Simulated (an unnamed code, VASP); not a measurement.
# One calculation of Be4Se3, two programs

```xyz
7
Lattice="5.5909 0.0000 0.0000 -2.7955 4.8419 0.0000 0.0000 0.0000 4.1462" Properties=species:S:1:pos:R:3 pbc="T T T"
Be    1.4541    2.3884    2.0731
Be    2.7955    0.0651    2.0731
Be    4.1368    2.3884    2.0731
Be    2.7955    1.6140    2.0731
Se   -0.9474    3.7749    2.0731
Se    0.0000    2.1339    2.0731
Se    0.9474    3.7749    2.0731
```

Alike in both runs: task relaxation of cell and atoms; functional PBE; k mesh 4 × 4 × 4; occupations gaussian, width 0.2 eV; no spin polarisation.

|  | VASP | unnamed code |
| --- | --- | --- |
| version | VASP 6.6.1 | unnamed code |
| potentials or method | VASP PAW PBE potentials, release 64 (Be, Se) | scalar-relativistic, plane waves, PAW |
| plane-wave cutoff (eV) | 600 | 420 |
| valence electrons in the cell | 26 | 56 |

|  | VASP | unnamed code | unnamed code less VASP |
| --- | --- | --- | --- |
| relaxed volume (Å³/atom) | 19.40 | 31.35 | +11.955 |
| relaxed length of the cell vector where the two differ most in proportion (Å) | 2.890 | 4.692 | +1.8019 |

One of these differences is far larger than is usual between the two programs; its cause wasn't traced. VASP's potentials hold 26 valence electrons a cell and the unnamed code's 56, so a difference there can come from the potentials and not from the codes.

The k mesh is coarse, so the values compare programs but aren't converged. Noted on VASP's run: the volume moved by over 15 %.

Cost of the runs:

|  | VASP | unnamed code |
| --- | --- | --- |
| wall time | not given | 92 s |
| run on | 1 core | 1 thread |
| processor | AMD EPYC 7R13 | Intel Xeon Platinum 8259CL (Skylake/Cascade Lake) |
| launch command | `mpirun -np 1 vasp_std > vasp.out` | `dft run input.yaml --threads 1 --pin off --max-ram 2560MiB --backend cpu --events-out ev --progress --plain --runs-dir out` |

Each time is that of a single run on a host shared with other jobs, which can slow it. The unnamed code's time covers its whole relaxation, of 16 steps. The unnamed code was a development build. These times show the scale of the cost.
